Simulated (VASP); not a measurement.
# TlBSb3 (Pm-3m) in VASP: single point with PBE

Aim: the single point of TlBSb3 with PBE.

All numbers are computed with VASP 6.6.1; they aren't measurements. Logs are shortened: lines on timing, memory, paths and dates and some standing lists are left out, and cuts for length are marked.

### Step 1. The cell of the first run

It takes space group Pm-3m (No. 221, cubic). Conventional cell: a = 4.911 Å, b = 4.911 Å, c = 4.911 Å, α = 90.00°, β = 90.00°, γ = 90.00°. Tl (site symmetry m-3m) has 12 Sb at 3.47 Å and 8 B at 4.25 Å within 4.6 Å. Sb (site symmetry 4/mmm) has 2 B at 2.46 Å within 3.2 Å. B (site symmetry m-3m) has 6 Sb at 2.46 Å within 3.2 Å.

### Step 2. Single point, PBE

Input file POSCAR:

```
TlBSb3
1.0
    4.9109620000      0.0000000000      0.0000000000
    0.0000000000      4.9109620000      0.0000000000
    0.0000000000      0.0000000000      4.9109620000
Tl Sb B
1 3 1
Direct
    0.0000000000      0.0000000000      0.0000000000
    0.0000000000      0.5000000000      0.5000000000
    0.5000000000      0.0000000000      0.5000000000
    0.5000000000      0.5000000000      0.0000000000
    0.5000000000      0.5000000000      0.5000000000
```

Input file INCAR.step1:

```
PREC = Accurate
ENCUT = 420
EDIFF = 1E-6
ISMEAR = -1
SIGMA = 0.0102
LREAL = F
LASPH = T
NELM = 120
ALGO = Normal
ISIF = 2
LWAVE = F
LCHARG = T
GGA = PE
NBANDS = 24
GGA_COMPAT = F
NEDOS = 2001
LORBIT = 11
```

Input file KPOINTS.step1:

```
Automatic mesh
0
Gamma
  7 7 7
```

Input file INCAR.step2:

```
PREC = Accurate
ENCUT = 420
EDIFF = 1E-6
ISMEAR = -5
SIGMA = 0.0102
LREAL = F
LASPH = T
NELM = 120
ALGO = Normal
ISIF = 2
LWAVE = F
LCHARG = F
GGA = PE
LORBIT = 10
NEDOS = 2001
ICHARG = 11
GGA_COMPAT = F
```

Input file KPOINTS.step2:

```
Automatic mesh
0
Gamma
  11 11 11
```

Potentials or basis: VASP PAW PBE potentials, release 64 (Tl_d, Sb, B).

Run with:

```sh
cat potpaw_PBE.64/Tl_d/POTCAR potpaw_PBE.64/Sb/POTCAR potpaw_PBE.64/B/POTCAR > POTCAR
cp INCAR.step1 INCAR
cp KPOINTS.step1 KPOINTS
mpirun -np 1 vasp_std > vasp.out
cp INCAR.step2 INCAR
cp KPOINTS.step2 KPOINTS
mpirun -np 1 vasp_std > vasp.out
```

OUTCAR:

```text
PREC = Accurate
   ENCUT = 420
   EDIFF = 1E-6
   ISMEAR = -5
   LREAL = F
   LASPH = T
   NELM = 120
   ISIF = 2
   GGA = PE
   LORBIT = 10
   ICHARG = 11

 ion  position               nearest neighbor table
   1  0.000  0.000  0.000-   2 3.47   3 3.47   4 3.47   2 3.47   3 3.47   2 3.47   4 3.47   2 3.47
                             3 3.47   4 3.47   3 3.47   4 3.47
   2  0.000  0.500  0.500-   5 2.46   5 2.46   4 3.47   1 3.47   1 3.47   4 3.47   1 3.47   3 3.47
                             1 3.47   3 3.47   4 3.47   3 3.47   4 3.47   3 3.47
   3  0.500  0.000  0.500-   5 2.46   5 2.46   4 3.47   1 3.47   1 3.47   4 3.47   2 3.47   4 3.47
                             2 3.47   4 3.47   1 3.47   2 3.47   1 3.47   2 3.47
   4  0.500  0.500  0.000-   5 2.46   5 2.46   3 3.47   1 3.47   2 3.47   3 3.47   2 3.47   1 3.47
                             3 3.47   3 3.47   1 3.47   2 3.47   2 3.47   1 3.47
   5  0.500  0.500  0.500-   2 2.46   3 2.46   4 2.46   4 2.46   3 2.46   2 2.46

  LATTYP: Found a simple cubic cell.
 ALAT       =     4.9109620000

  Lattice vectors:

 A1 = (   4.9109620000,   0.0000000000,   0.0000000000)
 A2 = (   0.0000000000,   4.9109620000,   0.0000000000)
 A3 = (   0.0000000000,   0.0000000000,   4.9109620000)

Analysis of symmetry for initial positions (statically):
=====================================================================
 Subroutine PRICEL returns:
 Original cell was already a primitive cell.

 Routine SETGRP: Setting up the symmetry group for a
 simple cubic supercell.

 Subroutine GETGRP returns: Found 48 space group operations
 (whereof 48 operations were pure point group operations)
 out of a pool of 48 trial point group operations.

The static configuration has the point symmetry O_h .

Analysis of symmetry for dynamics (positions and initial velocities):
=====================================================================
 Subroutine PRICEL returns:
 Original cell was already a primitive cell.

 Routine SETGRP: Setting up the symmetry group for a
 simple cubic supercell.

 Subroutine GETGRP returns: Found 48 space group operations
 (whereof 48 operations were pure point group operations)
 out of a pool of 48 trial point group operations.

The dynamic configuration has the point symmetry O_h .

 Subroutine INISYM returns: Found 48 space group operations
 (whereof 48 operations are pure point group operations),
 and found     1 'primitive' translations

----------------------------------------------------------------------------------------

                                     Primitive cell

  volume of cell :     118.4404

  direct lattice vectors                    reciprocal lattice vectors
[... 113 lines left out ...]
   IMIX   =      4    mixing-type and parameters
     AMIX     =   0.40;   BMIX     =  1.00
     AMIX_MAG =   1.60;   BMIX_MAG =  1.00
  volume/ion in A,a.u.               =      23.69       159.85
  Fermi-wavevector in a.u.,A,eV,Ry     =   1.047198  1.978917 14.920472  1.096624
  Thomas-Fermi vector in A             =   2.182068
   LORBIT       =     10    0 simple, 1 ext, 2 COOP (PROOUT), +10 PAW based schemes
   GGA     = PE    functional components
   LHFCALC =     F    Hartree Fock is set to
   AEXX    =    0.0000 exact exchange contribution
   IVDW    =     0    specifies the selected vdW correction
   LEPSILON=     F    determine dielectric tensor
   LRPA    =     F    only Hartree local field effects (RPA)
 non-spin polarized calculation
 Fermi weights with tetrahedron method with Bloechl corrections
  energy-cutoff  :      420.00
  volume of cell :      118.44
 maximum number of plane-waves:      2330
 NGX is ok and might be reduce to    36

 number of electron      30.9999985 magnetization

 Free energy of the ion-electron system (eV)
  ---------------------------------------------------
  ext. energy  EPLUGINS =         0.00000000
  ---------------------------------------------------
  free energy    TOTEN  =       -18.13058367 eV

  energy without entropy =      -18.13058367  energy(sigma->0) =      -18.13058367

 E-fermi :   7.6404     XC(G=0): -10.2441

 val. band max:        7.7123080605   @ k =   0.4545   0.4545   0.3636
 cond. band min:       7.5700198245   @ k =   0.4545   0.2727   0.0000
 fundamental gap:     -0.1422882360
 Fermi energy:         7.6404334303

 k-point     1 :       0.0000    0.0000    0.0000
  band No.  band energies     occupation
      1      -5.2192      2.00000
      2      -3.5609      2.00000
      3      -3.5609      2.00000
      4      -3.4994      2.00000
      5      -3.4994      2.00000
      6      -3.4994      2.00000
[... 505 lines left out ...]
      6      -3.5034      2.00000
[... 11 lines left out ...]
     18       8.1929      0.00000
     19       9.3181      0.00000

 [... further k-points ...]

------------------------ aborting loop because EDIFF is reached ----------------------------------------

  FORCE on cell =-STRESS in cart. coord.  units (eV):
  Direction    XX          YY          ZZ          XY          YZ          ZX
  --------------------------------------------------------------------------------------
  -------------------------------------------------------------------------------------
  Total        1.9145302      1.9145302      1.9145302     -0.0000000     -0.0000000      0.0000000
  in kB       25.8984092     25.8984092     25.8984092     -0.0000000     -0.0000000      0.0000000
  external PRESSURE =      25.8984092 kB  Pullay stress =       0.0000000 kB

 VOLUME and BASIS-vectors are now :
 -----------------------------------------------------------------------------
  energy-cutoff  :      420.00
  volume of cell :      118.44
      direct lattice vectors                 reciprocal lattice vectors
     4.910962000  0.000000000  0.000000000     0.203626092  0.000000000  0.000000000
     0.000000000  4.910962000  0.000000000     0.000000000  0.203626092  0.000000000
     0.000000000  0.000000000  4.910962000     0.000000000  0.000000000  0.203626092

 POSITION                                       TOTAL-FORCE (eV/Angst)
 -----------------------------------------------------------------------------------
      0.00000      0.00000      0.00000         0.000000      0.000000      0.000000
      0.00000      2.45548      2.45548         0.000000      0.000000      0.000000
      2.45548      0.00000      2.45548         0.000000      0.000000      0.000000
      2.45548      2.45548      0.00000         0.000000      0.000000      0.000000
      2.45548      2.45548      2.45548         0.000000      0.000000      0.000000
 -----------------------------------------------------------------------------------
    total drift:                               -0.000000     -0.000000      0.000000

  FREE ENERGIE OF THE ION-ELECTRON SYSTEM (eV)
  ---------------------------------------------------
  free  energy   TOTEN  =       -18.1305836738 eV

  energy  without entropy=      -18.1305836738  energy(sigma->0) =      -18.13058367

 total charge

# of ion       s       p       d       tot
------------------------------------------
    1        1.185   0.361   9.649  11.195
    2        1.233   1.081   0.048   2.362
    3        1.233   1.081   0.048   2.362
    4        1.233   1.081   0.048   2.362
    5        0.751   0.906   0.000   1.656
--------------------------------------------------
tot          5.635   4.508   9.794  19.937
```

OUTCAR.step1:

```text
PREC = Accurate
   ENCUT = 420
   EDIFF = 1E-6
   ISMEAR = -1
   LREAL = F
   LASPH = T
   NELM = 120
   ISIF = 2
   GGA = PE
   LORBIT = 11

[... 770 lines left out ...]

  FREE ENERGIE OF THE ION-ELECTRON SYSTEM (eV)
  ---------------------------------------------------
  free  energy   TOTEN  =       -18.1544930224 eV

  energy  without entropy=      -18.1514421010  energy(sigma->0) =      -18.15296756

 total charge

# of ion       s       p       d       tot
------------------------------------------
    1        1.192   0.366   9.649  11.206
    2        1.228   1.082   0.048   2.358
    3        1.228   1.082   0.048   2.358
    4        1.228   1.082   0.048   2.358
    5        0.752   0.898   0.000   1.649
--------------------------------------------------
tot          5.627   4.510   9.791  19.929
```

OSZICAR.step1:

```text
N       E                     dE             d eps       ncg     rms          rms(c)
DAV:   1     0.129844551406E+03    0.12984E+03   -0.10795E+04   960   0.891E+02
DAV:   2    -0.126021178946E+02   -0.14245E+03   -0.13512E+03  1160   0.201E+02
DAV:   3    -0.189197641010E+02   -0.63176E+01   -0.61523E+01  1224   0.408E+01
DAV:   4    -0.189909570903E+02   -0.71193E-01   -0.71143E-01  1024   0.479E+00
DAV:   5    -0.189920493648E+02   -0.10923E-02   -0.10922E-02  1248   0.645E-01    0.601E+00
DAV:   6    -0.181408062336E+02    0.85124E+00   -0.32078E+00  1216   0.825E+00    0.321E+00
DAV:   7    -0.181620787890E+02   -0.21273E-01   -0.40125E-01  1008   0.255E+00    0.197E+00
DAV:   8    -0.181587118247E+02    0.33670E-02   -0.64241E-02  1088   0.110E+00    0.328E-01
DAV:   9    -0.181545237187E+02    0.41881E-02   -0.11824E-02  1168   0.533E-01    0.101E-01
DAV:  10    -0.181546005667E+02   -0.76848E-04   -0.42465E-03  1176   0.256E-01    0.602E-02
DAV:  11    -0.181544995526E+02    0.10101E-03   -0.40600E-04  1088   0.916E-02    0.194E-02
DAV:  12    -0.181544948731E+02    0.46794E-05   -0.47340E-05  1144   0.287E-02    0.729E-03
DAV:  13    -0.181544930091E+02    0.18640E-05   -0.55738E-06  1144   0.103E-02    0.206E-03
DAV:  14    -0.181544930224E+02   -0.13295E-07   -0.30718E-07   584   0.272E-03
   1 F= -.18154493E+02 E0= -.18152968E+02  d E =-.305092E-02
```

Wall time 2.1 min (1 thread of Intel Xeon 8481C, shared host); peak memory 0.26 GiB.

What came out:

| Item | Value |
| --- | --- |
| Valence electrons inside the program's atomic spheres | Tl 11.20; Sb 2.36; B 1.66 |

Caveat: spin-orbit coupling is left out, which moves the levels of the heavy elements; an odd number of electrons without spin polarisation forces a metal; a magnetic or distorted state may lie lower.
